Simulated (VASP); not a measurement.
A run of VASP 6.6.1 is set up as follows.

Contents of INCAR:

```
SYSTEM = CdTe
PREC = Accurate
ENCUT = 520
EDIFF = 1E-6
ISMEAR = -1
SIGMA = 0.05
LREAL = Auto
LASPH = .TRUE.
NELM = 100
ALGO = Normal
ISIF = 2
LWAVE = .FALSE.
LCHARG = .FALSE.
GGA = PS
NBANDS = 326
```

KPOINTS

```
Automatic mesh
0
G
  1 1 1
  0 0 0
```

File POSCAR:

```
CdTe
1.0
   12.9785540000      0.0000000000      0.0000000000
    0.0000000000     12.9785540000      0.0000000000
    0.0000000000      0.0000000000     12.9785540000
Cd Te
32 32
Direct
    0.0000000000      0.0000000000      0.0000000000
    0.0000000000      0.0000000000      0.5000000000
    0.0000000000      0.5000000000      0.0000000000
    0.0000000000      0.5000000000      0.5000000000
    0.5000000000      0.0000000000      0.0000000000
    0.5000000000      0.0000000000      0.5000000000
    0.5000000000      0.5000000000      0.0000000000
    0.5000000000      0.5000000000      0.5000000000
    0.2500000000      0.2500000000      0.0000000000
    0.2500000000      0.2500000000      0.5000000000
    0.2500000000      0.7500000000      0.0000000000
    0.2500000000      0.7500000000      0.5000000000
    0.7500000000      0.2500000000      0.0000000000
    0.7500000000      0.2500000000      0.5000000000
    0.7500000000      0.7500000000      0.0000000000
    0.7500000000      0.7500000000      0.5000000000
    0.2500000000      0.0000000000      0.2500000000
    0.2500000000      0.0000000000      0.7500000000
    0.2500000000      0.5000000000      0.2500000000
    0.2500000000      0.5000000000      0.7500000000
    0.7500000000      0.0000000000      0.2500000000
    0.7500000000      0.0000000000      0.7500000000
    0.7500000000      0.5000000000      0.2500000000
    0.7500000000      0.5000000000      0.7500000000
    0.0000000000      0.2500000000      0.2500000000
    0.0000000000      0.2500000000      0.7500000000
    0.0000000000      0.7500000000      0.2500000000
    0.0000000000      0.7500000000      0.7500000000
    0.5000000000      0.2500000000      0.2500000000
    0.5000000000      0.2500000000      0.7500000000
    0.5000000000      0.7500000000      0.2500000000
    0.5000000000      0.7500000000      0.7500000000
    0.1250000000      0.1250000000      0.1250000000
    0.1250000000      0.1250000000      0.6250000000
    0.1250000000      0.6250000000      0.1250000000
    0.1250000000      0.6250000000      0.6250000000
    0.6250000000      0.1250000000      0.1250000000
    0.6250000000      0.1250000000      0.6250000000
    0.6250000000      0.6250000000      0.1250000000
    0.6250000000      0.6250000000      0.6250000000
    0.3750000000      0.3750000000      0.1250000000
    0.3750000000      0.3750000000      0.6250000000
    0.3750000000      0.8750000000      0.1250000000
    0.3750000000      0.8750000000      0.6250000000
    0.8750000000      0.3750000000      0.1250000000
    0.8750000000      0.3750000000      0.6250000000
    0.8750000000      0.8750000000      0.1250000000
    0.8750000000      0.8750000000      0.6250000000
    0.3750000000      0.1250000000      0.3750000000
    0.3750000000      0.1250000000      0.8750000000
    0.3750000000      0.6250000000      0.3750000000
    0.3750000000      0.6250000000      0.8750000000
    0.8750000000      0.1250000000      0.3750000000
    0.8750000000      0.1250000000      0.8750000000
    0.8750000000      0.6250000000      0.3750000000
    0.8750000000      0.6250000000      0.8750000000
    0.1250000000      0.3750000000      0.3750000000
    0.1250000000      0.3750000000      0.8750000000
    0.1250000000      0.8750000000      0.3750000000
    0.1250000000      0.8750000000      0.8750000000
    0.6250000000      0.3750000000      0.3750000000
    0.6250000000      0.3750000000      0.8750000000
    0.6250000000      0.8750000000      0.3750000000
    0.6250000000      0.8750000000      0.8750000000
```

Potentials or basis: VASP PAW PBE potentials, release 64 (Cd, Te).

Launch:

```console
$ cat potpaw_PBE.64/Cd/POTCAR potpaw_PBE.64/Te/POTCAR > POTCAR
$ mpirun -np 1 vasp_gam > vasp.out
```

**Question.** Estimate the band gap on the k mesh.

**Answer.** 0.63 eV.

**Question.** Estimate the pressure.

**Answer.** 0.4 GPa.

Caveat: the k points lie up to 0.48 Å⁻¹ apart; semilocal functionals underestimate gaps, and a narrow one can read as zero; the PAW data sets were made with another functional, which shifts forces and pressure a little; spin-orbit coupling is left out, which moves the levels of the heavy elements; an odd mesh through Γ misses points on the zone boundary, where band edges can lie.

The PBEsol single point behind this (64 atoms in its input) took 26 min on one MPI rank of Intel Xeon Platinum 8259CL (Skylake/Cascade Lake). The host was shared with other jobs.
